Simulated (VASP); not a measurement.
# Hf2Si in VASP: notebook

Hf2Si is run at these levels: r2SCAN+D3(BJ), r2SCAN; tasks: single point.

All numbers are computed with VASP 6.6.1; they aren't measurements. Logs are shortened: lines on timing, memory, paths and dates and some standing lists are left out, and cuts for length are marked.

## 1. The cell of the first run

It takes space group I4/mcm (No. 140, tetragonal). The conventional cell has a = 6.530 Å, b = 6.530 Å, c = 5.147 Å, α = 90.00°, β = 90.00°, γ = 90.00°. Within 3.7 Å of Hf (site symmetry m2m) lie 4 Si at 2.78 Å and 11 Hf at 2.89 to 3.49 Å. Si (site symmetry 422) has 2 Si at 2.57 Å and 8 Hf at 2.78 Å within 3.4 Å.

## 2. Single point, r2SCAN+D3(BJ)

Contents of POSCAR:

```
Hf2Si
1.0
   -3.2648362887      3.2648362887      2.5735926786
    3.2648362887     -3.2648362887      2.5735926786
    3.2648362887      3.2648362887     -2.5735926786
Hf Si
4 2
Direct
    0.8434178989      0.6565821011      0.5000000000
    0.3434178989      0.8434178989      0.1868357978
    0.1565821011      0.3434178989      0.5000000000
    0.6565821011      0.1565821011      0.8131642022
    0.7500000000      0.7500000000      0.0000000000
    0.2500000000      0.2500000000      0.0000000000
```

Contents of INCAR.step1:

```
  PREC = Accurate
  ENCUT = 520
  ISMEAR = 0
  SIGMA = 0.1
  LREAL = F
  LASPH = T
  NELM = 80
  NBANDS = 33
  GGA = PE
  ALGO = Normal
  EDIFF = 1E-4
  LWAVE = T
  LCHARG = F
```

Contents of INCAR.step2:

```
  PREC = Accurate
  ENCUT = 520
  EDIFF = 1E-6
  ISMEAR = 0
  SIGMA = 0.1
  LREAL = F
  LASPH = T
  NELM = 80
  ALGO = Normal
  ISIF = 2
  LWAVE = F
  LCHARG = T
  METAGGA = R2SCAN
  LMIXTAU = T
  IVDW = 12
  VDW_S6 = 1.0
  VDW_S8 = 0.78981345
  VDW_A1 = 0.49484001
  VDW_A2 = 5.73083694
  LELF = T
  LVHAR = T
  NBANDS = 33
  ISTART = 1
```

Contents of KPOINTS:

```
regular mesh
0
Gamma
  10 10 10
```

Potentials or basis: VASP PAW PBE potentials, release 64 (Hf_pv, Si).

Launch:

```console
$ cat potpaw_PBE.64/Hf_pv/POTCAR potpaw_PBE.64/Si/POTCAR > POTCAR
$ cp INCAR.step1 INCAR
$ mpirun -np 1 vasp_std > vasp.out
$ cp INCAR.step2 INCAR
$ mpirun -np 1 vasp_std > vasp.out
```

OUTCAR:

```text
PREC = Accurate
   ENCUT = 520
   EDIFF = 1E-6
   ISMEAR = 0
   LREAL = F
   LASPH = T
   NELM = 80
   ISIF = 2
   METAGGA = R2SCAN
   IVDW = 12
   ISTART = 1
 IVDW          = 12

 ion  position               nearest neighbor table
   1  0.843  0.657  0.500-   6 2.78   5 2.78   5 2.78   6 2.78   3 2.89   3 3.10   3 3.10   4 3.29
                             2 3.29   4 3.29   2 3.29   2 3.49   4 3.49   2 3.49   4 3.49
   2  0.343  0.843  0.187-   5 2.78   6 2.78   6 2.78   5 2.78   4 2.89   4 3.10   4 3.10   3 3.29
                             1 3.29   1 3.29   3 3.29   3 3.49   1 3.49   1 3.49   3 3.49
   3  0.157  0.343  0.500-   5 2.78   6 2.78   6 2.78   5 2.78   1 2.89   1 3.10   1 3.10   4 3.29
                             2 3.29   4 3.29   2 3.29   4 3.49   2 3.49   4 3.49   2 3.49
   4  0.657  0.157  0.813-   6 2.78   5 2.78   5 2.78   6 2.78   2 2.89   2 3.10   2 3.10   3 3.29
                             1 3.29   1 3.29   3 3.29   1 3.49   3 3.49   1 3.49   3 3.49
   5  0.750  0.750  0.000-   6 2.57   6 2.57   1 2.78   2 2.78   4 2.78   2 2.78   1 2.78   4 2.78
                             3 2.78   3 2.78
   6  0.250  0.250  0.000-   5 2.57   5 2.57   2 2.78   3 2.78   4 2.78   1 2.78   3 2.78   1 2.78
                             4 2.78   2 2.78

  LATTYP: Found a body centered tetragonal cell.
 ALAT       =     6.5296725774
 C/A-ratio  =     0.7882761802

  Lattice vectors:

 A1 = (  -3.2648362887,   3.2648362887,   2.5735926786)
 A2 = (   3.2648362887,  -3.2648362887,   2.5735926786)
 A3 = (   3.2648362887,   3.2648362887,  -2.5735926786)

Analysis of symmetry for initial positions (statically):
=====================================================================
 Subroutine PRICEL returns:
 Original cell was already a primitive cell.

 Routine SETGRP: Setting up the symmetry group for a
 body centered tetragonal supercell.

 Subroutine GETGRP returns: Found 16 space group operations
 (whereof  8 operations were pure point group operations)
 out of a pool of 16 trial point group operations.

The static configuration has the point symmetry C_4h.
 The point group associated with its full space group is D_4h.

Analysis of symmetry for dynamics (positions and initial velocities):
=====================================================================
 Subroutine PRICEL returns:
 Original cell was already a primitive cell.

 Routine SETGRP: Setting up the symmetry group for a
 body centered tetragonal supercell.

 Subroutine GETGRP returns: Found 16 space group operations
 (whereof  8 operations were pure point group operations)
 out of a pool of 16 trial point group operations.

The dynamic configuration has the point symmetry C_4h.
 The point group associated with its full space group is D_4h.

 Subroutine INISYM returns: Found 16 space group operations
 (whereof  8 operations are pure point group operations),
 and found     1 'primitive' translations

----------------------------------------------------------------------------------------

                                     Primitive cell

  volume of cell :     109.7293

  direct lattice vectors                    reciprocal lattice vectors
    -3.264836289  3.264836289  2.573592679     0.000000000  0.153147036  0.194280938
     3.264836289 -3.264836289  2.573592679     0.153147036  0.000000000  0.194280938
     3.264836289  3.264836289 -2.573592679     0.153147036  0.153147036  0.000000000

  length of vectors
     5.285990093  5.285990093  5.285990093     0.247384513  0.247384513  0.216582615

  position of ions in fractional coordinates (direct lattice)
     0.843417899  0.656582101  0.500000000
     0.343417899  0.843417899  0.186835798
     0.156582101  0.343417899  0.500000000
     0.656582101  0.156582101  0.813164202
     0.750000000  0.750000000  0.000000000
     0.250000000  0.250000000  0.000000000

  ion indices of the primitive-cell ions
   primitive index   ion index
                 1           1
                 2           2
                 3           3
                 4           4
                 5           5
                 6           6

----------------------------------------------------------------------------------------

 KPOINTS: regular mesh

Automatic generation of k-mesh.
 Grid dimensions read from file:
 generate k-points for:   10   10   10

 Generating k-lattice:

  Cartesian coordinates                     Fractional coordinates (reciprocal lattice)
     0.000000000  0.015314704  0.019428094     0.100000000  0.000000000  0.000000000
     0.015314704  0.000000000  0.019428094     0.000000000  0.100000000  0.000000000
     0.015314704  0.015314704  0.000000000     0.000000000  0.000000000  0.100000000

  Length of vectors
     0.024738451  0.024738451  0.021658262

  Shift w.r.t. Gamma in fractional coordinates (k-lattice)
     0.000000000  0.000000000  0.000000000

 Subroutine IBZKPT returns following result:
 ===========================================

[... 68 lines left out ...]
   NGX = 19   NGY = 19   NGZ = 19

 number of electron      48.0000001 magnetization

 Free energy of the ion-electron system (eV)
  ---------------------------------------------------
  ext. energy  EPLUGINS =         0.00000000
  ---------------------------------------------------
  free energy    TOTEN  =      -202.90166779 eV

  energy without entropy =     -202.89142385  energy(sigma->0) =     -202.89654582

 E-fermi :   6.1276     XC(G=0): -12.4614

 val. band max:        6.1274796314   @ k =  -0.2000  -0.2000   0.2000
 cond. band min:       6.1308124354   @ k =   0.4000   0.2000   0.1000
 fundamental gap:      0.0033328041
 Fermi energy:         6.1275648239

 k-point     1 :       0.0000    0.0000    0.0000
  band No.  band energies     occupation
      1     -25.3384      2.00000
      2     -25.3296      2.00000
      3     -25.1972      2.00000
      4     -25.1972      2.00000
      5     -25.1694      2.00000
      6     -25.1694      2.00000
[... 25 lines left out ...]
     32       9.8452      0.00000
     33      10.9040      0.00000

 k-point     2 :       0.1000    0.0000   -0.0000
  band No.  band energies     occupation
      1     -25.3540      2.00000
      2     -25.3299      2.00000
      3     -25.2289      2.00000
      4     -25.2205      2.00000
      5     -25.1380      2.00000
      6     -25.1301      2.00000
[... 25 lines left out ...]
     32      10.2512      0.00000
     33      11.0627      0.00000

 k-point     3 :       0.2000    0.0000   -0.0000
  band No.  band energies     occupation
      1     -25.3843      2.00000
      2     -25.3461      2.00000
      3     -25.2578      2.00000
      4     -25.2117      2.00000
      5     -25.0970      2.00000
      6     -25.0861      2.00000
[... 25 lines left out ...]
     32      10.7698      0.00000
     33      11.1169      0.00000

 k-point     4 :       0.3000    0.0000    0.0000
  band No.  band energies     occupation
      1     -25.4077      2.00000
      2     -25.3746      2.00000
      3     -25.2612      2.00000
      4     -25.1738      2.00000
      5     -25.0827      2.00000
      6     -25.0641      2.00000
[... 25 lines left out ...]
     32      10.4261      0.00000
     33      10.7153      0.00000

 k-point     5 :       0.4000    0.0000   -0.0000
  band No.  band energies     occupation
      1     -25.4170      2.00000
      2     -25.3989      2.00000
      3     -25.2326      2.00000
      4     -25.1508      2.00000
      5     -25.0878      2.00000
      6     -25.0503      2.00000
[... 604 lines left out ...]
 k-point    22 :      -0.2000    0.2000    0.0000
  band No.  band energies     occupation
      1     -25.3483      2.00000
      2     -25.3142      2.00000
      3     -25.2321      2.00000
      4     -25.1937      2.00000
      5     -25.1701      2.00000
      6     -25.1555      2.00000
[... 25 lines left out ...]
     32      10.5916      0.00000
     33      11.4167      0.00000

 k-point    23 :       0.3000    0.3000    0.0000
  band No.  band energies     occupation
      1     -25.4383      2.00000
      2     -25.3103      2.00000
      3     -25.2410      2.00000
      4     -25.2120      2.00000
      5     -25.1276      2.00000
      6     -25.0602      2.00000
[... 25 lines left out ...]
     32      10.3903      0.00000
     33      10.7903      0.00000

 k-point    24 :       0.4000    0.3000    0.0000
  band No.  band energies     occupation
      1     -25.4256      2.00000
      2     -25.2840      2.00000
      3     -25.2555      2.00000
      4     -25.2124      2.00000
      5     -25.1262      2.00000
      6     -25.0878      2.00000
[... 25 lines left out ...]
     32      10.7172      0.00000
     33      10.8053      0.00000

 [... further k-points ...]

------------------------ aborting loop because EDIFF is reached ----------------------------------------

 Edisp (eV)   -1.35810

 E8    (eV) :    -0.5544

  FORCE on cell =-STRESS in cart. coord.  units (eV):
  Direction    XX          YY          ZZ          XY          YZ          ZX
  --------------------------------------------------------------------------------------
  -------------------------------------------------------------------------------------
  Total      -0.34575    -0.34575    -0.41820     0.00000     0.00000     0.00000
  in kB      -5.04831    -5.04831    -6.10616     0.00000     0.00000     0.00000
  external pressure =       -5.40 kB  Pullay stress =        0.00 kB

 VOLUME and BASIS-vectors are now :
 -----------------------------------------------------------------------------
  energy-cutoff  :      520.00
  volume of cell :      109.73
      direct lattice vectors                 reciprocal lattice vectors
    -3.264836289  3.264836289  2.573592679     0.000000000  0.153147036  0.194280938
     3.264836289 -3.264836289  2.573592679     0.153147036  0.000000000  0.194280938
     3.264836289  3.264836289 -2.573592679     0.153147036  0.153147036  0.000000000

 POSITION                                       TOTAL-FORCE (eV/Angst)
 -----------------------------------------------------------------------------------
      1.02243      2.24241      2.57359        -0.016864      0.016864      0.000000
      2.24241     -1.02243      2.57359         0.016864      0.016864     -0.000000
      2.24241      1.02243      0.00000         0.016864     -0.016864     -0.000000
      1.02243      4.28727      0.00000        -0.016864     -0.016864     -0.000000
      0.00000      0.00000      3.86039         0.000000     -0.000000     -0.000000
      0.00000      0.00000      1.28680         0.000000     -0.000000     -0.000000
 -----------------------------------------------------------------------------------
    total drift:                                0.000000      0.000000      0.000000

  FREE ENERGIE OF THE ION-ELECTRON SYSTEM (eV)
  ---------------------------------------------------
  free  energy   TOTEN  =      -204.2597629567 eV

  energy  without entropy=     -204.2495190195  energy(sigma->0) =     -204.25464099
```

It took 19 min on 1 thread of Intel Xeon Platinum 8259CL at 2.50GHz (Skylake/Cascade Lake), shared host; peak memory 0.46 GiB.

Results:

```
Free energy                : -204.2598 eV
Pressure                   : -0.5 GPa
Largest force              : 0.024 eV/Å
Band gap on the k mesh     : zero (bands 24 and 25 overlap by 0.86 eV)
Dispersion energy per atom : -0.226 eV
```

Forces in eV/Å, atoms in the order of the input:
```
Hf  -0.017  0.017  0.000
Hf   0.017  0.017  0.000
Hf   0.017 -0.017  0.000
Hf  -0.017 -0.017  0.000
Si   0.000  0.000  0.000
Si   0.000  0.000  0.000
```

Caveat: the PAW data sets were made with another functional, which shifts forces and pressure a little; spin-orbit coupling is left out, which moves the levels of the heavy elements.

## 3. Single point, r2SCAN

This run uses another cell than the first one, of 18.47 Å³/atom.

Contents of POSCAR:

```
Hf2Si
1.0
   -3.2753522240      3.2753522240      2.5828233930
    3.2753522240     -3.2753522240      2.5828233930
    3.2753522240      3.2753522240     -2.5828233930
Hf Si
4 2
Direct
    0.8435136200      0.6564863800      0.5000000000
    0.3435136200      0.8435136200      0.1870272400
    0.1564863800      0.3435136200      0.5000000000
    0.6564863800      0.1564863800      0.8129727600
    0.7500000000      0.7500000000      0.0000000000
    0.2500000000      0.2500000000      0.0000000000
```

Contents of INCAR.step1:

```
PREC = Accurate
ENCUT = 520
ISMEAR = -1
SIGMA = 0.01
LREAL = F
LASPH = T
NELM = 60
NBANDS = 33
GGA = PE
ALGO = Normal
EDIFF = 1E-4
LWAVE = T
LCHARG = F
```

Contents of INCAR.step2:

```
PREC = Accurate
ENCUT = 520
EDIFF = 1E-7
ISMEAR = -1
SIGMA = 0.01
LREAL = F
LASPH = T
NELM = 60
ALGO = Normal
ISIF = 2
LWAVE = F
LCHARG = T
METAGGA = R2SCAN
LMIXTAU = T
LELF = T
LVHAR = T
NBANDS = 33
ISTART = 1
```

Contents of KPOINTS:

```
Automatic mesh
0
Gamma
  10 10 10
```

Potentials or basis: VASP PAW PBE potentials, release 64 (Hf_pv, Si).

Launch:

```console
$ cat potpaw_PBE.64/Hf_pv/POTCAR potpaw_PBE.64/Si/POTCAR > POTCAR
$ cp INCAR.step1 INCAR
$ mpirun -np 1 vasp_std > vasp.out
$ cp INCAR.step2 INCAR
$ mpirun -np 1 vasp_std > vasp.out
```

Wall time 12 min (1 thread of Intel Xeon 6975P-C (Granite Rapids), shared host); peak memory 0.47 GiB.

Results (log left out):

| Item | Value |
| --- | --- |
| Free energy | -202.9012 eV |
| Pressure | -0.1 GPa |
| Largest force | 0.011 eV/Å |
| Band gap on the k mesh | zero (bands 24 and 25 overlap by 0.85 eV) |

Forces in eV/Å, atoms in the order of the input:
```
Hf  -0.008  0.008  0.000
Hf   0.008  0.008  0.000
Hf   0.008 -0.008  0.000
Hf  -0.008 -0.008  0.000
Si   0.000  0.000  0.000
Si   0.000  0.000  0.000
```

Stress tensor (GPa, compression positive):
```
-0.01  0.00  0.00
 0.00 -0.01  0.00
 0.00  0.00 -0.23
```

Levels at points of the mesh, in eV from the Fermi level:
| k point | band 20 | band 21 | band 22 | band 23 | band 24 | band 25 | band 26 | band 27 | band 28 | band 29 |
| --- | --- | --- | --- | --- | --- | --- | --- | --- | --- | --- |
| (0.00, 0.00, 0.00) | -1.56 | -1.42 | -1.42 | -1.18 | -1.01 | 2.21 | 2.26 | 2.31 | 2.76 | 2.76 |
| (0.50, 0.00, 0.00) | -1.16 | -0.84 | -0.84 | -0.55 | -0.55 | 0.19 | 0.19 | 2.14 | 2.14 | 3.47 |
| (0.50, 0.50, 0.00) | -2.21 | -1.59 | -1.20 | -0.85 | -0.54 | 1.41 | 1.48 | 1.84 | 2.26 | 3.21 |
| (0.50, 0.50, 0.50) | -2.14 | -0.90 | -0.55 | 0.09 | 0.35 | 0.41 | 0.41 | 1.44 | 1.60 | 1.84 |

Caveat: the PAW data sets were made with another functional, which shifts forces and pressure a little; spin-orbit coupling is left out, which moves the levels of the heavy elements.

## 4. Single point, r2SCAN (atoms moved at random and the cell strained at random)

Contents of POSCAR:

```
Hf2Si
1.0
   -3.2558375624      3.2671089426      2.5817996185
    3.2696721442     -3.3036578502      2.6456923626
    3.2288684760      3.2766887639     -2.6281483337
Hf Si
4 2
Direct
    0.8375838124      0.6477639333      0.5011960718
    0.3444512279      0.8354640466      0.1810520348
    0.1611596586      0.3447014338      0.4963448871
    0.6450144328      0.1585558437      0.8048570565
    0.7609973863      0.7628270325      0.0135526970
    0.2570214359      0.2521287571     -0.0085572422
```

Contents of INCAR.step1:

```
PREC     = Accurate       # precision mode
ENCUT    = 520            # plane-wave cutoff, eV
ISMEAR   = 0              # smearing method
SIGMA    = 0.1            # smearing width, eV
LREAL    = False          # projectors in reciprocal space
LASPH    = True           # aspherical terms in the spheres
NELM     = 60             # most SCF steps
NBANDS   = 33             # bands
GGA      = PE             # functional
ALGO     = Normal         # electronic algorithm
EDIFF    = 1E-4           # SCF threshold, eV
LWAVE    = True           # write WAVECAR
LCHARG   = False          # write CHGCAR
```

Contents of INCAR.step2:

```
PREC     = Accurate       # precision mode
ENCUT    = 520            # plane-wave cutoff, eV
EDIFF    = 1E-6           # SCF threshold, eV
ISMEAR   = 0              # smearing method
SIGMA    = 0.1            # smearing width, eV
LREAL    = False          # projectors in reciprocal space
LASPH    = True           # aspherical terms in the spheres
NELM     = 60             # most SCF steps
ALGO     = Normal         # electronic algorithm
ISIF     = 2              # what is computed and relaxed
LWAVE    = False          # write WAVECAR
LCHARG   = False          # write CHGCAR
METAGGA  = R2SCAN         # meta-GGA
LMIXTAU  = True         
NBANDS   = 33             # bands
ISTART   = 1
```

Contents of KPOINTS:

```
Automatic mesh
0
Gamma
  8 8 6
```

Launch:

```console
$ cat potpaw_PBE.64/Hf_pv/POTCAR potpaw_PBE.64/Si/POTCAR > POTCAR
$ cp INCAR.step1 INCAR
$ mpirun -np 1 vasp_std > vasp.out
$ cp INCAR.step2 INCAR
$ mpirun -np 1 vasp_std > vasp.out
```

It took 55 min on 1 thread of Oxide Virtual Turin-like, shared host; peak memory 0.63 GiB.

The run converged. Its results:

| Property | Result |
| --- | --- |
| Free energy | -202.7624 eV |
| Pressure | -0.1 GPa |
| Largest force | 1.106 eV/Å |
| Band gap on the k mesh | zero (bands 24 and 25 overlap by 0.74 eV) |

Forces in eV/Å, atoms in the order of the input:
```
Hf  -0.029 -0.078  0.335
Hf   0.466 -0.451  0.057
Hf   0.287  0.064  0.016
Hf  -0.552  0.938  0.195
Si  -0.643 -0.417 -0.032
Si   0.471 -0.056 -0.570
```

Stress tensor (GPa, compression positive):
```
 3.11  0.85 -1.15
 0.85 -0.79  2.26
-1.15  2.26 -2.56
```

Levels at points of the mesh, in eV from the Fermi level:
| k point | band 22 | band 23 | band 24 | band 25 | band 26 | band 27 |
| --- | --- | --- | --- | --- | --- | --- |
| (0.00, 0.00, 0.00) | -1.33 | -1.24 | -0.92 | 1.97 | 2.23 | 2.41 |
| (0.50, 0.00, 0.00) | -0.84 | -0.64 | -0.59 | 0.11 | 0.24 | 2.13 |
| (0.00, 0.50, 0.00) | -0.79 | -0.55 | -0.51 | 0.13 | 0.24 | 1.96 |
| (0.50, 0.50, 0.00) | -1.24 | -0.89 | -0.46 | 1.22 | 1.68 | 1.80 |
| (0.00, 0.00, 0.50) | -1.25 | -0.88 | -0.47 | 1.32 | 1.52 | 1.78 |
| (0.50, 0.00, 0.50) | -0.84 | -0.57 | -0.47 | -0.04 | 0.16 | 2.22 |
| (0.00, 0.50, 0.50) | -0.75 | -0.67 | -0.54 | 0.27 | 0.37 | 1.87 |
| (0.50, 0.50, 0.50) | -0.52 | 0.11 | 0.29 | 0.38 | 0.57 | 1.47 |

Caveat: the cell differs from its parent crystal (atoms moved at random and the cell strained at random); the PAW data sets were made with another functional, which shifts forces and pressure a little; spin-orbit coupling is left out, which moves the levels of the heavy elements.

## 5. The runs side by side

| level | cell | k mesh | smearing | gap on the mesh (eV) | pressure (GPa) | largest force (eV/Å) |
| --- | --- | --- | --- | --- | --- | --- |
| r2SCAN+D3(BJ) | a = 5.286 Å, angles 103.7, 103.7, 121.7°, 6 atoms, atomic positions A | 10 × 10 × 10 | gaussian 0.1 eV | none | -0.5 | 0.02 |
| r2SCAN | a = 5.303 Å, angles 103.7, 103.7, 121.7°, 6 atoms, atomic positions A | 10 × 10 × 10 | fermi-dirac 0.01 eV | none | -0.1 | 0.01 |
| r2SCAN | a = 5.286, b = 5.348, c = 5.298 Å, angles 104.8, 103.6, 121.1°, 6 atoms, atomic positions B | 8 × 8 × 6 | gaussian 0.1 eV | none | -0.1 | 1.11 |

Alike in all rows: task single point; potentials or basis VASP PAW PBE potentials, release 64 (Hf_pv, Si); no spin polarisation; cutoff (eV) 520.

Caveats: the PAW data sets were made with another functional, which shifts forces and pressure a little; spin-orbit coupling is left out, which moves the levels of the heavy elements.

Absolute energies hang on the potentials; compare differences alone.
